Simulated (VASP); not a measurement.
# Sc3Ge (P4/mmm) in VASP: notebook

Sc3Ge is run at these levels: PBE; tasks: single point, relaxation of cell and atoms.

Everything below comes from runs of VASP 6.6.1. Logs are shortened: lines on timing, memory, paths and dates and some standing lists are left out, and cuts for length are marked.

**1. The cell of the first run**

Symmetry: P4/mmm, No. 123, tetragonal system. Conventional cell: a = 4.628 Å, b = 4.628 Å, c = 3.621 Å, α = 90.00°, β = 90.00°, γ = 90.00°. Within 3.9 Å of Sc (site symmetry 4/mmm) lie 10 Sc at 2.94 to 3.62 Å and 4 Ge at 3.27 Å. Sc (site symmetry mmm) has 10 Sc at 2.94 to 3.62 Å and 4 Ge at 2.94 Å within 3.9 Å. Within 3.9 Å of Ge (site symmetry 4/mmm) lie 12 Sc at 2.94 to 3.27 Å and 2 Ge at 3.62 Å.

The cell was generated, and may not be a known phase.

**2. Single point, PBE**

INCAR reads:

```
SYSTEM = Sc3Ge
ALGO = Normal ; EDIFF = 1E-6
ENCUT = 500 ; GGA = PE
GGA_COMPAT = .FALSE. ; ISIF = 2
ISMEAR = 0 ; LASPH = .TRUE.
LCHARG = .FALSE. ; LREAL = .FALSE.
LWAVE = .FALSE. ; NBANDS = 32
NELM = 120 ; PREC = Accurate
SIGMA = 0.1
```

KPOINTS reads:

```
k-points
0
G
  4 4 6
  0 0 0
```

POSCAR reads:

```
Sc3Ge
1.0
    4.6279225200      0.0000000000      0.0000000000
    0.0000000000      4.6279225200      0.0000000000
    0.0000000000      0.0000000000      3.6208099200
Sc Ge
3 1
Direct
    0.0000000000      0.0000000000      0.5000000000
    0.0000000000      0.5000000000      0.0000000000
    0.5000000000      0.0000000000      0.0000000000
    0.5000000000      0.5000000000      0.5000000000
```

Potentials or basis: VASP PAW PBE potentials, release 64 (Sc_sv, Ge_d).

Started as:

```sh
> cat potpaw_PBE.64/Sc_sv/POTCAR potpaw_PBE.64/Ge_d/POTCAR > POTCAR
> mpirun -np 1 vasp_std > vasp.out
```

OUTCAR:

```text
SYSTEM = Sc3Ge
   EDIFF = 1E-6
   ENCUT = 500
   GGA = PE
   ISIF = 2
   ISMEAR = 0
   LASPH = .TRUE.
   LREAL = .FALSE.
   NELM = 120
   PREC = Accurate

 ion  position               nearest neighbor table
   1  0.000  0.000  0.500-   2 2.94   3 2.94   2 2.94   3 2.94   2 2.94   2 2.94   3 2.94   3 2.94

   2  0.000  0.500  0.000-   1 2.94   4 2.94   1 2.94   4 2.94   1 2.94   1 2.94   4 2.94   4 2.94
                             3 3.27   3 3.27   3 3.27   3 3.27
   3  0.500  0.000  0.000-   1 2.94   4 2.94   1 2.94   4 2.94   4 2.94   4 2.94   1 2.94   1 2.94
                             2 3.27   2 3.27   2 3.27   2 3.27
   4  0.500  0.500  0.500-   2 2.94   3 2.94   2 2.94   3 2.94   3 2.94   3 2.94   2 2.94   2 2.94

  LATTYP: Found a simple tetragonal cell.
 ALAT       =     4.6279225200
 C/A-ratio  =     0.7823834354

  Lattice vectors:

 A1 = (   4.6279225200,   0.0000000000,   0.0000000000)
 A2 = (   0.0000000000,   4.6279225200,   0.0000000000)
 A3 = (   0.0000000000,   0.0000000000,   3.6208099200)

Analysis of symmetry for initial positions (statically):
=====================================================================
 Subroutine PRICEL returns:
 Original cell was already a primitive cell.

 Routine SETGRP: Setting up the symmetry group for a
 simple tetragonal supercell.

 Subroutine GETGRP returns: Found 16 space group operations
 (whereof 16 operations were pure point group operations)
 out of a pool of 16 trial point group operations.

The static configuration has the point symmetry D_4h.

Analysis of symmetry for dynamics (positions and initial velocities):
=====================================================================
 Subroutine PRICEL returns:
 Original cell was already a primitive cell.

 Routine SETGRP: Setting up the symmetry group for a
 simple tetragonal supercell.

 Subroutine GETGRP returns: Found 16 space group operations
 (whereof 16 operations were pure point group operations)
 out of a pool of 16 trial point group operations.

The dynamic configuration has the point symmetry D_4h.

 Subroutine INISYM returns: Found 16 space group operations
 (whereof 16 operations are pure point group operations),
 and found     1 'primitive' translations

----------------------------------------------------------------------------------------

                                     Primitive cell

  volume of cell :      77.5493

  direct lattice vectors                    reciprocal lattice vectors
     4.627922520  0.000000000  0.000000000     0.216079676  0.000000000  0.000000000
     0.000000000  4.627922520  0.000000000     0.000000000  0.216079676  0.000000000
     0.000000000  0.000000000  3.620809920     0.000000000  0.000000000  0.276181303

  length of vectors
     4.627922520  4.627922520  3.620809920     0.216079676  0.216079676  0.276181303

  position of ions in fractional coordinates (direct lattice)
     0.000000000  0.000000000  0.500000000
     0.000000000  0.500000000  0.000000000
     0.500000000  0.000000000  0.000000000
     0.500000000  0.500000000  0.500000000

  ion indices of the primitive-cell ions
   primitive index   ion index
                 1           1
                 2           2
                 3           3
                 4           4

----------------------------------------------------------------------------------------

 KPOINTS: k-points

Automatic generation of k-mesh.
 Grid dimensions read from file:
 generate k-points for:    4    4    6

 Generating k-lattice:

  Cartesian coordinates                     Fractional coordinates (reciprocal lattice)
     0.054019919  0.000000000  0.000000000     0.250000000  0.000000000  0.000000000
     0.000000000  0.054019919  0.000000000     0.000000000  0.250000000  0.000000000
     0.000000000  0.000000000  0.046030217     0.000000000  0.000000000  0.166666667

  Length of vectors
     0.054019919  0.054019919  0.046030217

  Shift w.r.t. Gamma in fractional coordinates (k-lattice)
     0.000000000  0.000000000  0.000000000

 Subroutine IBZKPT returns following result:
 ===========================================

 Found     24 irreducible k-points:

 Following reciprocal coordinates:
            Coordinates               Weight
  0.000000  0.000000  0.000000      1.000000
  0.250000  0.000000  0.000000      4.000000
  0.500000  0.000000  0.000000      2.000000
  0.250000  0.250000  0.000000      4.000000
  0.500000  0.250000  0.000000      4.000000
  0.500000  0.500000  0.000000      1.000000
[... 16 lines left out ...]
  0.500000  0.250000  0.500000      4.000000
  0.500000  0.500000  0.500000      1.000000
   k-points           NKPTS =     24   k-points in BZ     NKDIM =     24   number of bands    NBANDS=     32
   number of dos      NEDOS =    301   number of ions     NIONS =      4
   total plane-waves  NPLWV =  36288
   dimension x,y,z NGX =    36 NGY =   36 NGZ =   28
   dimension x,y,z NGXF=    72 NGYF=   72 NGZF=   56
   ions per type =               3   1
   NGX,Y,Z   is equivalent  to a cutoff of  12.93, 12.93, 12.86 a.u.
   NGXF,Y,Z  is equivalent  to a cutoff of  25.86, 25.86, 25.71 a.u.
 SYSTEM =  Sc3Ge
   PREC   = accura    normal or accurate (medium, high low for compatibility)
   ISTART =      0    job   : 0-new  1-cont  2-samecut
   ICHARG =      2    charge: 1-file 2-atom 10-const
   ISPIN  =      1    spin polarized calculation?
   LNONCOLLINEAR =      F non collinear calculations
   LSORBIT =      F    spin-orbit coupling
   LASPH  =      T    aspherical Exc in radial PAW
   ENCUT  =  500.0 eV  36.75 Ry    6.06 a.u.   8.44  8.44  6.60*2*pi/ulx,y,z
   NELM   =    120;   NELMIN=  2; NELMDL= -5     # of ELM steps
   EDIFF  = 0.1E-05   stopping-criterion for ELM
   LREAL  =      F    real-space projection
[... 7 lines left out ...]
   TEBEG  =    0.0;   TEEND  =   0.0 temperature during run
   PSTRESS=    0.0 pullay stress
   NELECT =      47.0000    total number of electrons
   NUPDOWN=      -1.0000    fix difference up-down
   EMIN   =  10.00;   EMAX   =-10.00  energy-range for DOS
   EFERMI =   0.00;   METHOD = LEGACY
   ISMEAR =     0;   SIGMA  =   0.10  broadening in eV -4-tet -1-fermi 0-gaus
   EFERMI_NEDOS =   21; number of points for ismear=-14 and -15
   IALGO  =     38    algorithm
   IMIX   =      4    mixing-type and parameters
     AMIX     =   0.40;   BMIX     =  1.00
     AMIX_MAG =   1.60;   BMIX_MAG =  1.00
  volume/ion in A,a.u.               =      19.39       130.83
  Fermi-wavevector in a.u.,A,eV,Ry     =   1.385420  2.618064 26.114871  1.919389
  Thomas-Fermi vector in A             =   2.509832
   LORBIT       =      0    0 simple, 1 ext, 2 COOP (PROOUT), +10 PAW based schemes
   GGA     = PE    functional components
   LHFCALC =     F    Hartree Fock is set to
   AEXX    =    0.0000 exact exchange contribution
   IVDW    =     0    specifies the selected vdW correction
   LEPSILON=     F    determine dielectric tensor
   LRPA    =     F    only Hartree local field effects (RPA)
 non-spin polarized calculation
 Gauss-broadening in eV      SIGMA  =   0.10
  energy-cutoff  :      500.00
  volume of cell :       77.55
 maximum number of plane-waves:      1995
 NGX is ok and might be reduce to    36
   NGX = 17   NGY = 17   NGZ = 13

 number of electron      46.9999988 magnetization

 Free energy of the ion-electron system (eV)
  ---------------------------------------------------
  ext. energy  EPLUGINS =         0.00000000
  ---------------------------------------------------
  free energy    TOTEN  =       -24.31920668 eV

  energy without entropy =      -24.28661523  energy(sigma->0) =      -24.30291095

 E-fermi :   5.6923     XC(G=0): -10.9396

 val. band max:        5.6824972284   @ k =   0.5000   0.0000   0.1667
 cond. band min:       5.6986218689   @ k =   0.2500   0.0000   0.0000
 fundamental gap:      0.0161246404
 Fermi energy:         5.6923061504

 k-point     1 :       0.0000    0.0000    0.0000
  band No.  band energies     occupation
      1     -43.6111      2.00000
      2     -43.4381      2.00000
      3     -43.4055      2.00000
      4     -22.5637      2.00000
      5     -22.5637      2.00000
      6     -22.3985      2.00000
[... 24 lines left out ...]
     31       8.8428      0.00000
     32       8.9133      0.00000

 k-point     2 :       0.2500    0.0000    0.0000
  band No.  band energies     occupation
      1     -43.5965      2.00000
      2     -43.4454      2.00000
      3     -43.4130      2.00000
      4     -22.5513      2.00000
      5     -22.4770      2.00000
      6     -22.3645      2.00000
[... 24 lines left out ...]
     31       9.0478      0.00000
     32       9.1728      0.00000

 k-point     3 :       0.5000    0.0000    0.0000
  band No.  band energies     occupation
      1     -43.5785      2.00000
      2     -43.4588      2.00000
      3     -43.4178      2.00000
      4     -22.5383      2.00000
      5     -22.3229      2.00000
      6     -22.3199      2.00000
[... 24 lines left out ...]
     31       8.2691      0.00000
     32       8.8590      0.00000

 k-point     4 :       0.2500    0.2500    0.0000
  band No.  band energies     occupation
      1     -43.5812      2.00000
      2     -43.4483      2.00000
      3     -43.4255      2.00000
      4     -22.4886      2.00000
      5     -22.4462      2.00000
      6     -22.3270      2.00000
[... 24 lines left out ...]
     31       8.8321      0.00000
     32       8.9313      0.00000

 k-point     5 :       0.5000    0.2500    0.0000
  band No.  band energies     occupation
      1     -43.5618      2.00000
      2     -43.4587      2.00000
      3     -43.4349      2.00000
      4     -22.4612      2.00000
      5     -22.3144      2.00000
      6     -22.2745      2.00000
[... 584 lines left out ...]
     31       8.8831      0.00000
     32       8.9709      0.00000

 k-point    22 :       0.2500    0.2500    0.5000
  band No.  band energies     occupation
      1     -43.5324      2.00000
      2     -43.4629      2.00000
      3     -43.4424      2.00000
      4     -22.5053      2.00000
      5     -22.4916      2.00000
      6     -22.4849      2.00000
[... 24 lines left out ...]
     31       8.9776      0.00000
     32       9.0853      0.00000

 k-point    23 :       0.5000    0.2500    0.5000
  band No.  band energies     occupation
      1     -43.5323      2.00000
      2     -43.4525      2.00000
      3     -43.4525      2.00000
      4     -22.5847      2.00000
      5     -22.5577      2.00000
      6     -22.4969      2.00000
[... 24 lines left out ...]
     31       8.9219      0.00000
     32       9.0591      0.00000

 k-point    24 :       0.5000    0.5000    0.5000
  band No.  band energies     occupation
      1     -43.5321      2.00000
      2     -43.4524      2.00000
      3     -43.4524      2.00000
      4     -22.6316      2.00000
      5     -22.5830      2.00000
      6     -22.5830      2.00000
[... 24 lines left out ...]
     31       8.8015      0.00000
     32       8.9270      0.00000

------------------------ aborting loop because EDIFF is reached ----------------------------------------

  FORCE on cell =-STRESS in cart. coord.  units (eV):
  Direction    XX          YY          ZZ          XY          YZ          ZX
  --------------------------------------------------------------------------------------
  -------------------------------------------------------------------------------------
  Total        1.5644287      1.5644287      5.5788561      0.0000000      0.0000000      0.0000000
  in kB       32.3212742     32.3212742    115.2597989      0.0000000      0.0000000      0.0000000
  external PRESSURE =      59.9674491 kB  Pullay stress =       0.0000000 kB

 VOLUME and BASIS-vectors are now :
 -----------------------------------------------------------------------------
  energy-cutoff  :      500.00
  volume of cell :       77.55
      direct lattice vectors                 reciprocal lattice vectors
     4.627922520  0.000000000  0.000000000     0.216079676  0.000000000  0.000000000
     0.000000000  4.627922520  0.000000000     0.000000000  0.216079676  0.000000000
     0.000000000  0.000000000  3.620809920     0.000000000  0.000000000  0.276181303

 POSITION                                       TOTAL-FORCE (eV/Angst)
 -----------------------------------------------------------------------------------
      0.00000      0.00000      1.81040         0.000000      0.000000      0.000000
      0.00000      2.31396      0.00000         0.000000      0.000000      0.000000
      2.31396      0.00000      0.00000         0.000000      0.000000      0.000000
      2.31396      2.31396      1.81040         0.000000      0.000000      0.000000
 -----------------------------------------------------------------------------------
    total drift:                                0.000000      0.000000     -0.000000

  FREE ENERGIE OF THE ION-ELECTRON SYSTEM (eV)
  ---------------------------------------------------
  free  energy   TOTEN  =       -24.3192066786 eV

  energy  without entropy=      -24.2866152277  energy(sigma->0) =      -24.30291095
```

Run time: 40 s. Hardware: 1 thread of Intel Xeon (Emerald Rapids), shared host; peak memory 0.2 GiB.

What came out:

| Property | Result |
| --- | --- |
| Free energy | -24.3192 eV |
| Pressure | 6.0 GPa |
| Band gap on the k mesh | zero (an odd number of electrons rules out a gap without spin polarisation) |

Levels at points of the mesh, in eV from the Fermi level:
```
           k point  band 19  band 20  band 21  band 22  band 23  band 24  band 25  band 26  band 27  band 28
(0.00, 0.00, 0.00)    -3.19    -1.63    -1.37    -1.37    -1.16    -1.02    -0.03    -0.03     1.72     2.52
(0.50, 0.00, 0.00)    -4.88    -2.32    -1.78    -0.34    -0.13     0.24     0.46     0.63     1.55     1.88
(0.50, 0.50, 0.00)    -4.04    -4.04    -1.90    -0.56     0.40     0.40     1.24     1.25     1.74     1.74
(0.00, 0.00, 0.50)    -4.47    -2.25    -2.25    -1.26     0.26     0.28     0.51     0.51     1.41     1.53
(0.50, 0.00, 0.50)    -3.65    -3.20    -2.38    -0.98    -0.27    -0.19     0.04     0.67     1.18     1.90
(0.50, 0.50, 0.50)    -2.52    -1.87    -1.87    -1.66    -1.66    -1.64     0.22     0.95     1.44     1.44
```

Caveat: the stress differs along the axes, from 3 to 12 GPa.

**3. Relaxation of cell and atoms, PBE**

INCAR reads:

```
SYSTEM = Sc3Ge
PREC     = Accurate       ! precision mode
ENCUT    = 500            ! plane-wave cutoff, eV
EDIFF    = 1E-7           ! SCF threshold, eV
ISMEAR   = 0              ! smearing method
SIGMA    = 0.1            ! smearing width, eV
LREAL    = .False.        ! projectors in reciprocal space
LASPH    = .True.         ! aspherical terms in the spheres
NELM     = 120            ! most SCF steps
ALGO     = Normal         ! electronic algorithm
ISIF     = 3              ! what is computed and relaxed
LWAVE    = .False.        ! write WAVECAR
LCHARG   = .False.        ! write CHGCAR
GGA      = PE             ! functional
IBRION   = 2              ! ionic algorithm
NSW      = 90             ! ionic steps
EDIFFG   = -0.04          ! ionic threshold
GGA_COMPAT= .False.      
NELMIN   = 4
```

KPOINTS reads:

```
Automatic mesh
0
Gamma
  4 4 6
  0 0 0
```

POSCAR is that of step 2.

Potentials or basis: VASP PAW PBE potentials, release 64 (Sc_sv, Ge_d).

Started as:

```sh
> cat potpaw_PBE.64/Sc_sv/POTCAR potpaw_PBE.64/Ge_d/POTCAR > POTCAR
> mpirun -np 1 vasp_std > vasp.out
```

Wall time 5.3 min (1 thread of Intel Xeon (Emerald Rapids), shared host); peak memory 0.22 GiB.

It converged, with:

```
Free energy                           : -24.8375 eV
Relaxed volume                        : 20.62 Å³/atom
Relaxed cell                          : a = 4.374 Å, b = 4.374 Å, c = 4.311 Å, α = 90.00°, β = 90.00°, γ = 90.00°
Space group after relaxing (to 0.1 Å) : Pm-3m (No. 221)
Energy gained by relaxing             : 129.6 meV/atom
Ionic steps                           : 8
Pressure after relaxing               : 0.0 GPa
Band gap on the k mesh                : zero (an odd number of electrons rules out a gap without spin polarisation)
```

Stress tensor (GPa, compression positive):
```
-0.04  0.00  0.00
 0.00 -0.04  0.00
 0.00  0.00  0.04
```

Step by step:
```tsv
step	energy change (eV)	largest force (eV/Å)	pressure (GPa)	volume (Å³)
1	0.0000	0.0000	6.00	77.55
2	-0.2133	0.0000	-1.93	85.92
3	-0.2134	0.0000	-2.15	86.20
4	-0.3619	0.0000	-2.31	85.83
5	-0.4849	0.0000	-0.77	83.46
6	-0.5087	0.0000	-1.53	84.43
7	-0.5123	0.0000	1.28	81.01
8	-0.5183	0.0000	-0.01	82.49
```

Final structure:
```
CELL_PARAMETERS angstrom
4.37430 0.00000 0.00000
0.00000 4.37430 0.00000
0.00000 0.00000 4.31108
ATOMIC_POSITIONS crystal
Sc 0.00000 0.00000 0.50000
Sc 0.00000 0.50000 0.00000
Sc 0.50000 0.00000 0.00000
Ge 0.50000 0.50000 0.50000
```

Levels at points of the mesh, in eV from the Fermi level:
```
           k point  band 20  band 21  band 22  band 23  band 24  band 25  band 26  band 27
(0.00, 0.00, 0.00)    -1.22    -1.17    -0.70    -0.70    -0.59    -0.55    -0.55    -0.55
(0.50, 0.00, 0.00)    -1.78    -1.68    -1.64    -0.07     0.05     0.80     0.88     1.31
(0.50, 0.50, 0.00)    -3.67    -1.93    -1.53     0.15     0.28     0.28     1.11     1.11
(0.00, 0.00, 0.50)    -1.79    -1.79    -1.62    -0.05     0.07     0.81     0.81     1.54
(0.50, 0.00, 0.50)    -3.62    -2.01    -1.48     0.08     0.26     0.29     1.02     1.05
(0.50, 0.50, 0.50)    -2.24    -2.24    -1.59    -1.59    -1.58     0.51     1.23     1.32
```

Caveat: a cell axis changed by over 15 % at a fixed basis, so the end point is rough.

The gap in the log of VASP goes by the Fermi energy; the results here count the filled bands.